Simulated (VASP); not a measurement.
Wanted: the native input for a VASP 6.6.1 run.

| Item | Value |
| --- | --- |
| Task | single point |
| Functional | r2SCAN |
| Potentials or basis | VASP PAW PBE potentials, release 64 (Ga_d, As, Al) |
| Cutoff | 440 eV |
| k mesh | 4 × 4 × 2 |
| Occupations | fermi-dirac, width 0.05 eV |
| Spin | no spin polarisation |
| Dipole correction | no |
| Further INCAR settings | ALGO = Normal; EDIFF = 1e-06; NBANDS = 26 |

Al2GaAs3:

```xyz
6
Lattice="2.8300 -2.8300 0.0000 0.0000 2.8300 -2.8300 5.6711 5.6711 5.6711" Properties=species:S:1:pos:R:3 pbc="T T T"
Ga    5.6707    5.6707    5.6707
As    1.4149    1.4149    1.4149
As    4.2485    4.2485    1.4185
As    7.0828    4.2528    4.2528
Al    2.8284    2.8284   -0.0016
Al    5.6650    2.8350    2.8350
```

The input as run:

POSCAR

```
Al2GaAs3
1.0
    2.8300000000     -2.8300000000      0.0000000000
    0.0000000000      2.8300000000     -2.8300000000
    5.6711300000      5.6711300000      5.6711300000
Ga As Al
1 3 2
Direct
    0.0000000000      0.0000000000      0.9999270000
    0.0000000000      0.0000000000      0.2494980000
    0.3333330000      0.6666670000      0.5828020000
    0.6666670000      0.3333330000      0.9162350000
    0.3333330000      0.6666670000      0.3324050000
    0.6666670000      0.3333330000      0.6662360000
```

INCAR.step1

```
PREC     = Accurate       # precision mode
ENCUT    = 440            # plane-wave cutoff, eV
ISMEAR   = -1             # smearing method
SIGMA    = 0.05           # smearing width, eV
LREAL    = False          # projectors in reciprocal space
LASPH    = True           # aspherical terms in the spheres
NELM     = 120            # most SCF steps
NBANDS   = 26             # bands
GGA      = PE             # functional
ALGO     = Normal         # electronic algorithm
EDIFF    = 1E-5           # SCF threshold, eV
LWAVE    = True           # write WAVECAR
LCHARG   = False          # write CHGCAR
GGA_COMPAT= False
```

INCAR.step2

```
PREC     = Accurate       # precision mode
ENCUT    = 440            # plane-wave cutoff, eV
EDIFF    = 1E-6           # SCF threshold, eV
ISMEAR   = -1             # smearing method
SIGMA    = 0.05           # smearing width, eV
LREAL    = False          # projectors in reciprocal space
LASPH    = True           # aspherical terms in the spheres
NELM     = 120            # most SCF steps
ALGO     = Normal         # electronic algorithm
ISIF     = 2              # what is computed and relaxed
LWAVE    = False          # write WAVECAR
LCHARG   = False          # write CHGCAR
METAGGA  = R2SCAN         # meta-GGA
LMIXTAU  = True         
NBANDS   = 26             # bands
ISTART   = 1            
GGA_COMPAT= False
```

KPOINTS

```
regular mesh
0
Gamma
  4 4 2
```

Potentials or basis: VASP PAW PBE potentials, release 64 (Ga_d, As, Al).

Run with:

```sh
$ cat potpaw_PBE.64/Ga_d/POTCAR potpaw_PBE.64/As/POTCAR potpaw_PBE.64/Al/POTCAR > POTCAR
$ cp INCAR.step1 INCAR
$ mpirun -np 1 vasp_std > vasp.out
$ cp INCAR.step2 INCAR
$ mpirun -np 1 vasp_std > vasp.out
```

Results of the run:

* Pressure: 0.5 GPa
* Largest force: 0.072 eV/Å
* Band gap on the k mesh: 1.62 eV

Caveat: the k points lie up to 0.45 Å⁻¹ apart; the PAW data sets were made with another functional, which shifts forces and pressure a little.

Run time: 2.2 min on 1 thread of Intel Xeon 8481C, with other jobs on the host, peak memory 0.24 GiB.
